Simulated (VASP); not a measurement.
# ZrSi11O23 (a cell with a defect) in VASP: single point with HSE06

Aim: the single point of ZrSi11O23 (a cell with a defect) with HSE06.

Everything below comes from runs of VASP 6.6.1. Logs are shortened: lines on timing, memory, paths and dates and some standing lists are left out, and cuts for length are marked.

## (1) The cell of the first run

The cell holds a defect, 35 atoms: a = 7.454 Å, b = 7.454 Å, c = 10.042 Å, α = 70.32°, β = 70.32°, γ = 71.37°.

## (2) Single point, HSE06

The input, POSCAR:

```
ZrSi11O23
1.0
   -2.5104095100      4.3481568300      5.5092742100
    5.0208190300      0.0000000000      5.5092742100
    5.0208190300      8.6963136500      0.0000000000
Si O Zr
11 23 1
Direct
    0.3978858000      0.9039078000      0.0540664600
    0.9151503900      0.4075799000      0.2519654000
   -0.0106081200     -0.0157026800      0.2454684400
    0.5055384700      0.4966777300     -0.0001508500
   -0.0254555300      0.5937826500      0.4330407500
    0.5746600400      0.0734174800      0.2182098800
    0.4017532000      0.9534685200      0.5457347500
    0.9014820500      0.4314051600      0.7832172400
   -0.0003079300      0.0147464000      0.7643010200
    0.1094320000      0.5739410700      0.9239497500
    0.6028830200      0.0505635400      0.7145910300
    0.0626040100      0.4643170300      0.3183191800
    0.4841729500      0.9443511200      0.1677977200
    0.0552561200      0.7868686700      0.3816551500
    0.5793943300      0.2903476300      0.1121271500
    0.1609285900     -0.0077211200      0.0972680000
    0.7009973000      0.5170956800      0.3407014600
    0.5176343000      0.2834503800      0.6328519300
    0.7963557000      0.9431137400      0.2312291300
    0.4364018100      0.6660994500      0.0880009100
    0.9381118800      0.1735989300      0.3076493500
    0.4502563100      0.1035688000      0.3822985700
    0.9556953100      0.4929192800      0.0784124700
    0.0809982400      0.4991022900      0.7967046000
    0.5695053400      0.9187360100      0.6275605300
    0.0578311700      0.8113164200      0.8836575600
    0.1894223300      0.0611684900      0.6293669900
    0.6890527300      0.5463898700      0.8594433100
    0.3312678300      0.4845098700      0.9421614800
    0.8356003000      1.0066065500      0.6947142600
    0.4019167800      0.7364561200      0.5375223300
    0.9216109900      0.1975924500      0.8398410100
    0.4845089300      0.0090358400      0.8853653000
    0.9216978800      0.4949651200      0.6009320300
    0.4515621700      0.5032831600      0.4807809500
```

The input, INCAR.step1:

```
SYSTEM = ZrSi11O23
ALGO     = Normal         ! electronic algorithm
EDIFF    = 1E-5           ! SCF threshold, eV
ENCUT    = 520            ! plane-wave cutoff, eV
GGA      = PE             ! functional
GGA_COMPAT= .False.      
ISIF     = 2              ! what is computed and relaxed
ISMEAR   = -1             ! smearing method
LASPH    = .True.         ! aspherical terms in the spheres
LCHARG   = .False.        ! write CHGCAR
LREAL    = Auto         
LWAVE    = .True.         ! write WAVECAR
NBANDS   = 120            ! bands
NELECT   = 192.0        
NELM     = 120            ! most SCF steps
PREC     = Accurate       ! precision mode
SIGMA    = 0.01           ! smearing width, eV
```

The input, INCAR.step2:

```
SYSTEM = ZrSi11O23
ALGO     = Normal         ! electronic algorithm
EDIFF    = 1E-6           ! SCF threshold, eV
ENCUT    = 520            ! plane-wave cutoff, eV
GGA      = PE             ! functional
GGA_COMPAT= .False.      
HFSCREEN = 0.2079         ! screening, 1/A
ISIF     = 2              ! what is computed and relaxed
ISMEAR   = -1             ! smearing method
ISTART   = 1            
LASPH    = .True.         ! aspherical terms in the spheres
LCHARG   = .False.        ! write CHGCAR
LHFCALC  = .True.         ! exact exchange
LREAL    = Auto         
LWAVE    = .False.        ! write WAVECAR
NBANDS   = 120            ! bands
NELECT   = 192.0        
NELM     = 120            ! most SCF steps
PREC     = Accurate       ! precision mode
PRECFOCK = Fast         
SIGMA    = 0.01           ! smearing width, eV
```

The input, KPOINTS:

```
Automatic mesh
0
Gamma
  1 1 1
  0.25 0.25 0.25
```

Potentials or basis: VASP PAW PBE potentials, release 64 (Si, O, Zr_sv).

Command:

```console
cat potpaw_PBE.64/Si/POTCAR potpaw_PBE.64/O/POTCAR potpaw_PBE.64/Zr_sv/POTCAR > POTCAR
cp INCAR.step1 INCAR
mpirun -np 1 vasp_std > vasp.out
cp INCAR.step2 INCAR
mpirun -np 1 vasp_std > vasp.out
```

OUTCAR:

```text
SYSTEM = ZrSi11O23
   EDIFF = 1E-6
   ENCUT = 520
   GGA = PE
   HFSCREEN = 0.2079
   ISIF = 2
   ISMEAR = -1
   ISTART = 1
   LASPH = .True.
   LHFCALC = .True.
   LREAL = Auto
   NELECT = 192.0
   NELM = 120
   PREC = Accurate
   PRECFOCK = Fast

 ion  position               nearest neighbor table
   1  0.398  0.904  0.054-  33 1.61  13 1.63  20 1.64  16 1.64   3 3.00   4 3.07
   2  0.915  0.408  0.252-  23 1.60  21 1.61  17 1.65  12 1.68   5 2.84   3 3.04  10 3.11  35 3.45

   3  0.989  0.984  0.245-  16 1.60  21 1.62  19 1.62  14 1.71   5 2.90   1 3.00   6 3.03   2 3.04

   4  0.506  0.497  1.000-  29 1.63  15 1.63  28 1.63  20 1.64   8 3.02   1 3.07  10 3.12
   5  0.975  0.594  0.433-  34 1.56  12 1.59  14 1.59   2 2.84   3 2.90
   6  0.575  0.073  0.218-  15 1.61  13 1.62  22 1.65  19 1.65   7 3.03   3 3.03
   7  0.402  0.953  0.546-  27 1.61  25 1.63  22 1.64  31 1.65  11 2.98   6 3.03   9 3.06  35 3.51

   8  0.901  0.431  0.783-  28 1.61  32 1.61  24 1.63  34 1.70  10 3.01   9 3.01   4 3.02
   9  1.000  0.015  0.764-  26 1.62  30 1.62  27 1.63  32 1.63   8 3.01   7 3.06  11 3.08  10 3.11

  10  0.109  0.574  0.924-  29 1.62  26 1.62  23 1.64  24 1.65   8 3.01   9 3.11   2 3.11   4 3.12

  11  0.603  0.051  0.715-  30 1.61  33 1.62  25 1.63  18 1.67   7 2.98   9 3.08  35 3.49
  12  0.063  0.464  0.318-   5 1.59   2 1.68
  13  0.484  0.944  0.168-   6 1.62   1 1.63
  14  0.055  0.787  0.382-   5 1.59   3 1.71
  15  0.579  0.290  0.112-   6 1.61   4 1.63
  16  0.161  0.992  0.097-   3 1.60   1 1.64
  17  0.701  0.517  0.341-   2 1.65  35 1.93
[... 15 lines left out ...]
  33  0.485  0.009  0.885-   1 1.61  11 1.62
  34  0.922  0.495  0.601-   5 1.56   8 1.70
  35  0.452  0.503  0.481-  18 1.89  31 1.90  17 1.93   2 3.45  11 3.49   7 3.51

  LATTYP: Found a base centered monoclinic cell.
 ALAT       =    12.1085520629
 B/A-ratio  =     0.7181959996
 C/A-ratio  =     0.8293013073
 COS(beta)  =    -0.4146506542

  Lattice vectors:

 A1 = (   2.5104095100,  -4.3481568300,  -5.5092742100)
 A2 = (  -5.0208190300,   0.0000000000,  -5.5092742100)
 A3 = (   5.0208190300,   8.6963136500,   0.0000000000)

Analysis of symmetry for initial positions (statically):
=====================================================================
 Subroutine PRICEL returns:
 Original cell was already a primitive cell.

 Routine SETGRP: Setting up the symmetry group for a
 base centered monoclinic supercell.

 Subroutine GETGRP returns: Found  1 space group operations
 (whereof  1 operations were pure point group operations)
 out of a pool of  4 trial point group operations.

The static configuration has the point symmetry C_1 .

Analysis of symmetry for dynamics (positions and initial velocities):
=====================================================================
 Subroutine PRICEL returns:
 Original cell was already a primitive cell.

 Routine SETGRP: Setting up the symmetry group for a
 base centered monoclinic supercell.

 Subroutine GETGRP returns: Found  1 space group operations
 (whereof  1 operations were pure point group operations)
 out of a pool of  4 trial point group operations.

The dynamic configuration has the point symmetry C_1 .

 Subroutine INISYM returns: Found  1 space group operations
 (whereof  1 operations are pure point group operations),
 and found     1 'primitive' translations

----------------------------------------------------------------------------------------

                                     Primitive cell

  volume of cell :     481.0987

  direct lattice vectors                    reciprocal lattice vectors
    -2.510409510  4.348156830  5.509274210    -0.099585346  0.057495626  0.090756056
     5.020819030  0.000000000  5.509274210     0.099585346 -0.057495626  0.090756056
     5.020819030  8.696313650  0.000000000     0.049792673  0.086243439 -0.045378028

  length of vectors
     7.453906764  7.453906764 10.041638055     0.146491126  0.146491126  0.109436770

  position of ions in fractional coordinates (direct lattice)
     0.397885800  0.903907800  0.054066460
     0.915150390  0.407579900  0.251965400
     0.989391880  0.984297320  0.245468440
     0.505538470  0.496677730  0.999849150
     0.974544470  0.593782650  0.433040750
     0.574660040  0.073417480  0.218209880
[... 27 lines left out ...]
     0.921697880  0.494965120  0.600932030
     0.451562170  0.503283160  0.480780950

  ion indices of the primitive-cell ions
   primitive index   ion index
                 1           1
                 2           2
                 3           3
                 4           4
                 5           5
                 6           6
[... 27 lines left out ...]
                34          34
                35          35

----------------------------------------------------------------------------------------

 KPOINTS: Automatic mesh

Automatic generation of k-mesh.
 Grid dimensions read from file:
 generate k-points for:    1    1    1

 Generating k-lattice:

  Cartesian coordinates                     Fractional coordinates (reciprocal lattice)
    -0.099585346  0.057495626  0.090756056     1.000000000  0.000000000  0.000000000
     0.099585346 -0.057495626  0.090756056    -0.000000000  1.000000000  0.000000000
     0.049792673  0.086243439 -0.045378028     0.000000000  0.000000000  1.000000000

  Length of vectors
     0.146491126  0.146491126  0.109436770

  Shift w.r.t. Gamma in fractional coordinates (k-lattice)
     0.250000000  0.250000000  0.250000000

 Subroutine IBZKPT returns following result:
 ===========================================

 Found      1 irreducible k-points:

 Following reciprocal coordinates:
            Coordinates               Weight
  0.250000  0.250000  0.250000      2.000000
   k-points           NKPTS =      1   k-points in BZ     NKDIM =      2   number of bands    NBANDS=    120
   number of dos      NEDOS =    301   number of ions     NIONS =     35
   total plane-waves  NPLWV = 250880
   dimension x,y,z NGX =    56 NGY =   56 NGZ =   80
   dimension x,y,z NGXF=   112 NGYF=  112 NGZF=  160
   ions per type =              11  23   1
   NGX,Y,Z   is equivalent  to a cutoff of  12.49, 12.49, 13.24 a.u.
   NGXF,Y,Z  is equivalent  to a cutoff of  24.98, 24.98, 26.49 a.u.
 SYSTEM =  ZrSi11O23
   PREC   = accura    normal or accurate (medium, high low for compatibility)
   ISTART =      1    job   : 0-new  1-cont  2-samecut
   ICHARG =      0    charge: 1-file 2-atom 10-const
   ISPIN  =      1    spin polarized calculation?
   LNONCOLLINEAR =      F non collinear calculations
   LSORBIT =      F    spin-orbit coupling
   LASPH  =      T    aspherical Exc in radial PAW
   ENCUT  =  520.0 eV  38.22 Ry    6.18 a.u.  13.86 13.86 18.67*2*pi/ulx,y,z
   NELM   =    120;   NELMIN=  2; NELMDL=  0     # of ELM steps
   EDIFF  = 0.1E-05   stopping-criterion for ELM
   LREAL  =      T    real-space projection
   EDIFFG = 0.1E-04   stopping-criterion for IOM
   NSW    =      0    number of steps for IOM
   IBRION =     -1    ionic relax: 0-MD 1-quasi-New 2-CG
   NFREE  =      0    steps in history (QN), initial steepest desc. (CG)
   ISIF   =      2    stress and relaxation
   ISYM   =      3    0-nonsym 1-usesym 2-fastsym
   POTIM  = 0.5000    time-step for ionic-motion
   TEBEG  =    0.0;   TEEND  =   0.0 temperature during run
   PSTRESS=    0.0 pullay stress
   NELECT =     192.0000    total number of electrons
   NUPDOWN=      -1.0000    fix difference up-down
   EMIN   =  10.00;   EMAX   =-10.00  energy-range for DOS
   EFERMI =   0.00;   METHOD = LEGACY
   ISMEAR =    -1;   SIGMA  =   0.01  broadening in eV -4-tet -1-fermi 0-gaus
   EFERMI_NEDOS =   21; number of points for ismear=-14 and -15
   IALGO  =     38    algorithm
   IMIX   =      1    mixing-type and parameters
     AMIX     =   0.40;   BMIX     =  1.00
     AMIX_MAG =   1.60;   BMIX_MAG =  1.00
  volume/ion in A,a.u.               =      13.75        92.76
  Fermi-wavevector in a.u.,A,eV,Ry     =   1.205306  2.277697 19.766023  1.452762
  Thomas-Fermi vector in A             =   2.341006
   LORBIT       =      0    0 simple, 1 ext, 2 COOP (PROOUT), +10 PAW based schemes
   GGA     = PE    functional components
   LHFCALC =     T    Hartree Fock is set to
   PRECFOCK=fast      Normal, Fast or Accurate (Low or Medium for compatibility)
   ENCUT4O =  -1.0   cutoff for four orbital integrals eV
   NKREDX  =     1    reduce k-point grid by
   NKREDY  =     1    reduce k-point grid by
   NKREDZ  =     1    reduce k-point grid by
   AEXX    =    0.2500 exact exchange contribution
   HFSCREEN=    0.2079 screening length (either q_TF or 0.3 A-1)
   HFSCREENC=   0.2079 screening length for correlation (either q_TF or 0.3 A-1)
   ENCUTFOCK=  -1.0 apply spherical cutoff to Coloumb kernel
   IVDW    =     0    specifies the selected vdW correction
   LEPSILON=     F    determine dielectric tensor
   LRPA    =     F    only Hartree local field effects (RPA)
 non-spin polarized calculation
  energy-cutoff  :      520.00
  volume of cell :      481.10
 maximum number of plane-waves:     12934
 NGX is ok and might be reduce to    56
  NGX = 30; NGY = 30; NGZ = 40

 number of electron     191.9999982 magnetization

 Free energy of the ion-electron system (eV)
  ---------------------------------------------------
  ext. energy  EPLUGINS =         0.00000000
  ---------------------------------------------------
  free energy    TOTEN  =      -346.47490537 eV

  energy without entropy =     -346.47490537  energy(sigma->0) =     -346.47490537

 E-fermi :   0.0004     XC(G=0):  -7.3175

 val. band max:       -0.3163303176   @ k =   0.2500   0.2500   0.2500
 cond. band min:       4.4501388606   @ k =   0.2500   0.2500   0.2500
 fundamental gap:      4.7664691783
 Fermi energy:         0.0004275188

 k-point     1 :       0.2500    0.2500    0.2500
  band No.  band energies     occupation
      1     -51.2591      2.00000
      2     -28.2948      2.00000
      3     -28.2326      2.00000
      4     -28.1594      2.00000
      5     -21.7283      2.00000
      6     -21.0551      2.00000
[... 100 lines left out ...]
    107       9.9562      0.00000
    108      10.1136      0.00000
 [bands above 108 left out]

------------------------ aborting loop because EDIFF is reached ----------------------------------------

  FORCE on cell =-STRESS in cart. coord.  units (eV):
  Direction    XX          YY          ZZ          XY          YZ          ZX
  --------------------------------------------------------------------------------------
  -------------------------------------------------------------------------------------
  Total      -27.5107018    -32.5223391    -26.8651889     -1.6018721      3.3529855     -2.9378720
  in kB      -91.6174298   -108.3074196    -89.4677124     -5.3346296     11.1662698     -9.7838393
  external PRESSURE =     -96.4641873 kB  Pullay stress =       0.0000000 kB

 VOLUME and BASIS-vectors are now :
 -----------------------------------------------------------------------------
  energy-cutoff  :      520.00
  volume of cell :      481.10
      direct lattice vectors                 reciprocal lattice vectors
    -2.510409510  4.348156830  5.509274210    -0.099585346  0.057495626  0.090756056
     5.020819030  0.000000000  5.509274210     0.099585346 -0.057495626  0.090756056
     5.020819030  8.696313650  0.000000000     0.049792673  0.086243439 -0.045378028

 POSITION                                       TOTAL-FORCE (eV/Angst)
 -----------------------------------------------------------------------------------
      3.81096      2.20025      7.17194         0.042737     -0.029370      0.007037
      1.01406      6.17039      7.28728         0.076473     -0.015301     -0.038458
      3.69065      6.43670     10.87360         0.041563     -0.012878      0.013735
      6.24468     10.89316      5.52148        -0.035681      0.014344      0.024962
      2.70899      8.00333      8.64034        -0.160904      0.306528      0.081887
      0.02158      4.39633      3.57044        -0.029396      0.014209      0.001654
[... 27 lines left out ...]
      3.18846      9.23358      7.80478        -0.040069     -0.154715      0.265065
      3.80720      6.14449      5.26050        -0.005877      0.449173      0.336830
 -----------------------------------------------------------------------------------
    total drift:                               -0.022032     -0.002044      0.023552

  FREE ENERGIE OF THE ION-ELECTRON SYSTEM (eV)
  ---------------------------------------------------
  free  energy   TOTEN  =      -346.4749053730 eV

  energy  without entropy=     -346.4749053730  energy(sigma->0) =     -346.47490537
```

Wall time 15 min (1 thread of AMD EPYC 7R13 (Zen 3), shared host); peak memory 0.71 GiB.

What came out:

- Free energy: -346.4749 eV
- Largest force: 0.645 eV/Å

Forces in eV/Å, atoms in the order of the input:
```
Si   0.043 -0.029  0.007
Si   0.076 -0.015 -0.038
Si   0.042 -0.013  0.014
Si  -0.036  0.014  0.025
Si  -0.161  0.307  0.082
Si  -0.029  0.014  0.002
Si  -0.012  0.009 -0.067
Si   0.001 -0.044 -0.021
Si   0.018 -0.012  0.028
Si   0.004  0.022 -0.012
Si   0.011 -0.034  0.035
O    0.580 -0.137 -0.246
O    0.068 -0.181  0.177
O   -0.125 -0.406 -0.444
O    0.032 -0.126 -0.191
O   -0.002  0.470 -0.096
O   -0.305  0.146 -0.041
O   -0.246 -0.024 -0.113
O    0.324  0.042  0.265
O   -0.098 -0.324  0.172
O   -0.176 -0.362  0.136
O   -0.363  0.129 -0.151
O   -0.087  0.265  0.193
O    0.326  0.070 -0.269
O    0.413 -0.226  0.051
O   -0.229 -0.265 -0.078
O   -0.198  0.216 -0.217
O   -0.220  0.259 -0.243
O    0.323  0.071  0.108
O    0.332  0.207 -0.032
O    0.078 -0.079  0.225
O   -0.163 -0.343  0.224
O   -0.175  0.085 -0.088
O   -0.040 -0.155  0.265
Zr  -0.006  0.449  0.337
```

Levels at points of the mesh, in eV from the Fermi level:
```
           k point  band 92  band 93  band 94  band 95  band 96  band 97  band 98  band 99  band 100  band 101
(0.25, 0.25, 0.25)    -0.67    -0.60    -0.52    -0.48    -0.32     4.45     5.04     5.86      6.16      7.10
```

Caveat: the k points lie up to 0.92 Å⁻¹ apart, too coarse for converged energies, forces and pressures; the cell carries a net charge on a neutralising background, which shifts energy and pressure; the cell is charged against a uniform background, so pressure and absolute levels hang on convention; the PAW data sets were made with another functional, which shifts forces and pressure a little.
